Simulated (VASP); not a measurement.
# W2AuN3 (Immm) in VASP: single point with PBE

Aim: the single point of W2AuN3 with PBE.

Everything below comes from runs of VASP 6.6.1. Logs are shortened: lines on timing, memory, paths and dates and some standing lists are left out, and cuts for length are marked.

### Step 1. The cell of the first run

Symmetry: Immm, No. 71, orthorhombic system. Conventional cell: a = 4.166 Å, b = 5.165 Å, c = 7.978 Å, α = 90.00°, β = 90.00°, γ = 90.00°. W (site symmetry mm2) has 2 N at 1.94 Å and 1 W at 2.61 Å and 1 Au at 2.68 Å within 2.7 Å. Within 2.8 Å of Au (site symmetry mmm) lie 6 N at 2.08 to 2.66 Å and 2 W at 2.68 Å. Within 3.0 Å of N (site symmetry mmm) lie 2 Au at 2.08 Å and 4 W at 2.89 Å and 4 N at 2.95 Å. Within 1.7 Å of N (site symmetry 2mm) lie 1 N at 1.30 Å.

The cell was generated, and may not be a known phase.

### Step 2. Single point, PBE

INCAR reads:

```
SYSTEM = W2AuN3
ALGO     = Normal         ! electronic algorithm
EDIFF    = 1E-6           ! SCF threshold, eV
ENCUT    = 700            ! plane-wave cutoff, eV
GGA      = PE             ! functional
GGA_COMPAT= .False.      
ISIF     = 2              ! what is computed and relaxed
ISMEAR   = 0              ! smearing method
LASPH    = .True.         ! aspherical terms in the spheres
LCHARG   = .True.         ! write CHGCAR
LELF     = .True.         ! ELF
LREAL    = .False.        ! projectors in reciprocal space
LVHAR    = .True.       
LWAVE    = .False.        ! write WAVECAR
NBANDS   = 40             ! bands
NELM     = 120            ! most SCF steps
PREC     = Accurate       ! precision mode
SIGMA    = 0.15           ! smearing width, eV
```

KPOINTS reads:

```
k-points
0
Gamma
  3 3 3
  0 0 0
```

POSCAR reads:

```
W2AuN3
1.0
   -2.0832118800      3.9888563366      2.5823574109
    2.0832118800     -3.9888563366      2.5823574109
    2.0832118800      3.9888563366     -2.5823574109
W Au N
2 1 3
Direct
    0.3363252769      0.5000000000      0.8363252769
    0.6636747231      0.5000000000      0.1636747231
    0.0000000000      0.5000000000      0.5000000000
    0.0000000000      0.0000000000      0.0000000000
    0.5000000000      0.1559807595      0.6559807595
    0.5000000000      0.8440192405      0.3440192405
```

Potentials or basis: VASP PAW PBE potentials, release 64 (W_sv, Au_sv_GW, N).

The run is started by

```console
$ cat potpaw_PBE.64/W_sv/POTCAR potpaw_PBE.64/Au_sv_GW/POTCAR potpaw_PBE.64/N/POTCAR > POTCAR
$ mpirun -np 1 vasp_std > vasp.out
```

OUTCAR:

```text
SYSTEM = W2AuN3
   EDIFF = 1E-6
   ENCUT = 700
   GGA = PE
   ISIF = 2
   ISMEAR = 0
   LASPH = .True.
   LREAL = .False.
   NELM = 120
   PREC = Accurate

 ion  position               nearest neighbor table
   1  0.336  0.500  0.836-   6 1.94   5 1.94   2 2.61   3 2.68
   2  0.664  0.500  0.164-   6 1.94   5 1.94   1 2.61   3 2.68
   3  0.000  0.500  0.500-   4 2.08   4 2.08   1 2.68   2 2.68
   4  0.000  0.000  0.000-   3 2.08   3 2.08
   5  0.500  0.156  0.656-   6 1.30   1 1.94   2 1.94
   6  0.500  0.844  0.344-   5 1.30   2 1.94   1 1.94

  LATTYP: Found a body centered orthorhombic cell.
 ALAT       =     4.1664237600
 B/A-ratio  =     1.2396038232
 C/A-ratio  =     1.9147626676

  Lattice vectors:

 A1 = (  -2.0832118800,   3.9888563366,  -2.5823574109)
 A2 = (   2.0832118800,   3.9888563366,   2.5823574109)
 A3 = (   2.0832118800,  -3.9888563366,  -2.5823574109)

Analysis of symmetry for initial positions (statically):
=====================================================================
 Subroutine PRICEL returns:
 Original cell was already a primitive cell.

 Routine SETGRP: Setting up the symmetry group for a
 body centered orthorhombic supercell.

 Subroutine GETGRP returns: Found  8 space group operations
 (whereof  8 operations were pure point group operations)
 out of a pool of  8 trial point group operations.

The static configuration has the point symmetry D_2h.

Analysis of symmetry for dynamics (positions and initial velocities):
=====================================================================
 Subroutine PRICEL returns:
 Original cell was already a primitive cell.

 Routine SETGRP: Setting up the symmetry group for a
 body centered orthorhombic supercell.

 Subroutine GETGRP returns: Found  8 space group operations
 (whereof  8 operations were pure point group operations)
 out of a pool of  8 trial point group operations.

The dynamic configuration has the point symmetry D_2h.

 Subroutine INISYM returns: Found  8 space group operations
 (whereof  8 operations are pure point group operations),
 and found     1 'primitive' translations

----------------------------------------------------------------------------------------

                                     Primitive cell

  volume of cell :      85.8338

  direct lattice vectors                    reciprocal lattice vectors
    -2.083211880  3.988856337  2.582357411     0.000000000  0.125349212  0.193621533
     2.083211880 -3.988856337  2.582357411     0.240013992  0.000000000  0.193621533
     2.083211880  3.988856337 -2.582357411     0.240013992  0.125349212  0.000000000

  length of vectors
     5.188382832  5.188382832  5.188382832     0.230654987  0.308376417  0.270775075

  position of ions in fractional coordinates (direct lattice)
     0.336325277  0.500000000  0.836325277
     0.663674723  0.500000000  0.163674723
     0.000000000  0.500000000  0.500000000
     0.000000000  0.000000000  0.000000000
     0.500000000  0.155980759  0.655980759
     0.500000000  0.844019241  0.344019241

  ion indices of the primitive-cell ions
   primitive index   ion index
                 1           1
                 2           2
                 3           3
                 4           4
                 5           5
                 6           6

----------------------------------------------------------------------------------------

 KPOINTS: k-points

Automatic generation of k-mesh.
 Grid dimensions read from file:
 generate k-points for:    3    3    3

 Generating k-lattice:

  Cartesian coordinates                     Fractional coordinates (reciprocal lattice)
     0.000000000  0.041783071  0.064540511     0.333333333 -0.000000000  0.000000000
     0.080004664  0.000000000  0.064540511     0.000000000  0.333333333  0.000000000
     0.080004664  0.041783071  0.000000000     0.000000000 -0.000000000  0.333333333

  Length of vectors
     0.076884996  0.102792139  0.090258358

  Shift w.r.t. Gamma in fractional coordinates (k-lattice)
     0.000000000  0.000000000  0.000000000

 Subroutine IBZKPT returns following result:
 ===========================================

 Found      8 irreducible k-points:

 Following reciprocal coordinates:
            Coordinates               Weight
  0.000000  0.000000  0.000000      1.000000
  0.333333 -0.000000  0.000000      4.000000
  0.000000  0.333333  0.000000      4.000000
  0.333333  0.333333  0.000000      8.000000
 -0.333333  0.333333 -0.000000      4.000000
 -0.333333  0.333333  0.333333      2.000000
  0.333333 -0.333333  0.333333      2.000000
 -0.333333 -0.333333  0.333333      2.000000
   k-points           NKPTS =      8   k-points in BZ     NKDIM =      8   number of bands    NBANDS=     40
   number of dos      NEDOS =    301   number of ions     NIONS =      6
   total plane-waves  NPLWV = 110592
   dimension x,y,z NGX =    48 NGY =   48 NGZ =   48
   dimension x,y,z NGXF=    96 NGYF=   96 NGZF=   96
   ions per type =               2   1   3
   NGX,Y,Z   is equivalent  to a cutoff of  15.38, 15.38, 15.38 a.u.
   NGXF,Y,Z  is equivalent  to a cutoff of  30.76, 30.76, 30.76 a.u.
 SYSTEM =  W2AuN3
   PREC   = accura    normal or accurate (medium, high low for compatibility)
   ISTART =      0    job   : 0-new  1-cont  2-samecut
   ICHARG =      2    charge: 1-file 2-atom 10-const
   ISPIN  =      1    spin polarized calculation?
   LNONCOLLINEAR =      F non collinear calculations
   LSORBIT =      F    spin-orbit coupling
   LASPH  =      T    aspherical Exc in radial PAW
   ENCUT  =  700.0 eV  51.45 Ry    7.17 a.u.  11.19 11.19 11.19*2*pi/ulx,y,z
   NELM   =    120;   NELMIN=  2; NELMDL= -5     # of ELM steps
   EDIFF  = 0.1E-05   stopping-criterion for ELM
   LREAL  =      F    real-space projection
   EDIFFG = 0.1E-04   stopping-criterion for IOM
   NSW    =      0    number of steps for IOM
   IBRION =     -1    ionic relax: 0-MD 1-quasi-New 2-CG
   NFREE  =      0    steps in history (QN), initial steepest desc. (CG)
   ISIF   =      2    stress and relaxation
   ISYM   =      2    0-nonsym 1-usesym 2-fastsym
   POTIM  = 0.5000    time-step for ionic-motion
   TEBEG  =    0.0;   TEEND  =   0.0 temperature during run
   PSTRESS=    0.0 pullay stress
   NELECT =      62.0000    total number of electrons
   NUPDOWN=      -1.0000    fix difference up-down
   EMIN   =  10.00;   EMAX   =-10.00  energy-range for DOS
   EFERMI =   0.00;   METHOD = LEGACY
   ISMEAR =     0;   SIGMA  =   0.15  broadening in eV -4-tet -1-fermi 0-gaus
   EFERMI_NEDOS =   21; number of points for ismear=-14 and -15
   IALGO  =     38    algorithm
   IMIX   =      4    mixing-type and parameters
     AMIX     =   0.40;   BMIX     =  1.00
     AMIX_MAG =   1.60;   BMIX_MAG =  1.00
  volume/ion in A,a.u.               =      14.31        96.54
  Fermi-wavevector in a.u.,A,eV,Ry     =   1.468879  2.775779 29.356002  2.157605
  Thomas-Fermi vector in A             =   2.584324
   LORBIT       =      0    0 simple, 1 ext, 2 COOP (PROOUT), +10 PAW based schemes
   GGA     = PE    functional components
   LHFCALC =     F    Hartree Fock is set to
   AEXX    =    0.0000 exact exchange contribution
   IVDW    =     0    specifies the selected vdW correction
   LEPSILON=     F    determine dielectric tensor
   LRPA    =     F    only Hartree local field effects (RPA)
 non-spin polarized calculation
 Gauss-broadening in eV      SIGMA  =   0.15
  energy-cutoff  :      700.00
  volume of cell :       85.83
 maximum number of plane-waves:      3626
 NGX is ok and might be reduce to    48

 number of electron      62.0000001 magnetization

 Free energy of the ion-electron system (eV)
  ---------------------------------------------------
  ext. energy  EPLUGINS =         0.00000000
  ---------------------------------------------------
  free energy    TOTEN  =       -44.86181260 eV

  energy without entropy =      -44.82980404  energy(sigma->0) =      -44.84580832

 E-fermi :   7.1306     XC(G=0): -11.8189

 val. band max:        7.0172098238   @ k =  -0.3333  -0.3333   0.3333
 cond. band min:       7.2168406822   @ k =   0.3333  -0.0000   0.0000
 fundamental gap:      0.1996308583
 Fermi energy:         7.1305668889

 k-point     1 :       0.0000    0.0000    0.0000
  band No.  band energies     occupation
      1     -99.0439      2.00000
      2     -67.6515      2.00000
      3     -67.5916      2.00000
      4     -50.5839      2.00000
      5     -50.4792      2.00000
      6     -50.0506      2.00000
[... 32 lines left out ...]
     39      10.1516      0.00000
     40      11.9965      0.00000

 k-point     2 :       0.3333   -0.0000    0.0000
  band No.  band energies     occupation
      1     -99.0439      2.00000
      2     -67.6507      2.00000
      3     -67.5923      2.00000
      4     -50.5839      2.00000
      5     -50.4792      2.00000
      6     -50.0507      2.00000
[... 32 lines left out ...]
     39      10.5678      0.00000
     40      11.2106      0.00000

 k-point     3 :       0.0000    0.3333    0.0000
  band No.  band energies     occupation
      1     -99.0439      2.00000
      2     -67.6505      2.00000
      3     -67.5923      2.00000
      4     -50.5839      2.00000
      5     -50.4799      2.00000
      6     -50.0506      2.00000
[... 32 lines left out ...]
     39      12.0822      0.00000
     40      12.4375      0.00000

 k-point     4 :       0.3333    0.3333    0.0000
  band No.  band energies     occupation
      1     -99.0439      2.00000
      2     -67.6502      2.00000
      3     -67.5927      2.00000
      4     -50.5839      2.00000
      5     -50.4800      2.00000
      6     -50.0506      2.00000
[... 32 lines left out ...]
     39      11.2930      0.00000
     40      12.3298      0.00000

 k-point     5 :      -0.3333    0.3333   -0.0000
  band No.  band energies     occupation
      1     -99.0439      2.00000
      2     -67.6506      2.00000
      3     -67.5923      2.00000
      4     -50.5839      2.00000
      5     -50.4799      2.00000
      6     -50.0506      2.00000
[... 32 lines left out ...]
     39      11.7102      0.00000
     40      12.9827      0.00000

 k-point     6 :      -0.3333    0.3333    0.3333
  band No.  band energies     occupation
      1     -99.0439      2.00000
      2     -67.6497      2.00000
      3     -67.5932      2.00000
      4     -50.5838      2.00000
      5     -50.4799      2.00000
      6     -50.0506      2.00000
[... 32 lines left out ...]
     39      12.0187      0.00000
     40      12.0646      0.00000

 k-point     7 :       0.3333   -0.3333    0.3333
  band No.  band energies     occupation
      1     -99.0439      2.00000
      2     -67.6499      2.00000
      3     -67.5932      2.00000
      4     -50.5839      2.00000
      5     -50.4792      2.00000
      6     -50.0507      2.00000
[... 32 lines left out ...]
     39      10.9948      0.00000
     40      11.4609      0.00000

 k-point     8 :      -0.3333   -0.3333    0.3333
  band No.  band energies     occupation
      1     -99.0439      2.00000
      2     -67.6498      2.00000
      3     -67.5933      2.00000
      4     -50.5839      2.00000
      5     -50.4792      2.00000
      6     -50.0507      2.00000
[... 32 lines left out ...]
     39      10.9739      0.00000
     40      11.6826      0.00000

------------------------ aborting loop because EDIFF is reached ----------------------------------------

  FORCE on cell =-STRESS in cart. coord.  units (eV):
  Direction    XX          YY          ZZ          XY          YZ          ZX
  --------------------------------------------------------------------------------------
  -------------------------------------------------------------------------------------
  Total        0.4551569      0.4608847     -0.0949097      0.0000000      0.0000000      0.0000000
  in kB        8.4959810      8.6028955     -1.7715890      0.0000000      0.0000000      0.0000000
  external PRESSURE =       5.1090958 kB  Pullay stress =       0.0000000 kB

 VOLUME and BASIS-vectors are now :
 -----------------------------------------------------------------------------
  energy-cutoff  :      700.00
  volume of cell :       85.83
      direct lattice vectors                 reciprocal lattice vectors
    -2.083211880  3.988856337  2.582357411     0.000000000  0.125349212  0.193621533
     2.083211880 -3.988856337  2.582357411     0.240013992  0.000000000  0.193621533
     2.083211880  3.988856337 -2.582357411     0.240013992  0.125349212  0.000000000

 POSITION                                       TOTAL-FORCE (eV/Angst)
 -----------------------------------------------------------------------------------
      2.08321      2.68311      0.00000         0.000000     -0.156978     -0.000000
     -0.00000      1.30575      2.58236        -0.000000      0.156978      0.000000
      2.08321      0.00000      0.00000         0.000000     -0.000000     -0.000000
      0.00000      0.00000      0.00000         0.000000      0.000000      0.000000
      0.64988      3.98886      0.00000        -0.051121     -0.000000      0.000000
      1.43333      0.00000      2.58236         0.051121     -0.000000     -0.000000
 -----------------------------------------------------------------------------------
    total drift:                               -0.000000      0.000000      0.000000

  FREE ENERGIE OF THE ION-ELECTRON SYSTEM (eV)
  ---------------------------------------------------
  free  energy   TOTEN  =       -44.8618126008 eV

  energy  without entropy=      -44.8298040361  energy(sigma->0) =      -44.84580832
```

It took 65 s on 1 thread of Intel Xeon Platinum 8488C (Sapphire Rapids), shared host; peak memory 0.36 GiB.

What came out:

- Free energy: -44.8618 eV
- Pressure: 0.5 GPa
- Largest force: 0.157 eV/Å
- Band gap on the k mesh: zero (bands 31 and 32 overlap by 0.76 eV)

Forces in eV/Å, atoms in the order of the input:
```
W    0.000 -0.157  0.000
W    0.000  0.157  0.000
Au   0.000  0.000  0.000
N    0.000  0.000  0.000
N   -0.051  0.000  0.000
N    0.051  0.000  0.000
```

Caveat: the k points lie up to 0.57 Å⁻¹ apart, too coarse for converged energies and pressures of a metal; spin-orbit coupling is left out, which moves the levels of the heavy elements.

The gap in the log of VASP goes by the Fermi energy; the results here count the filled bands.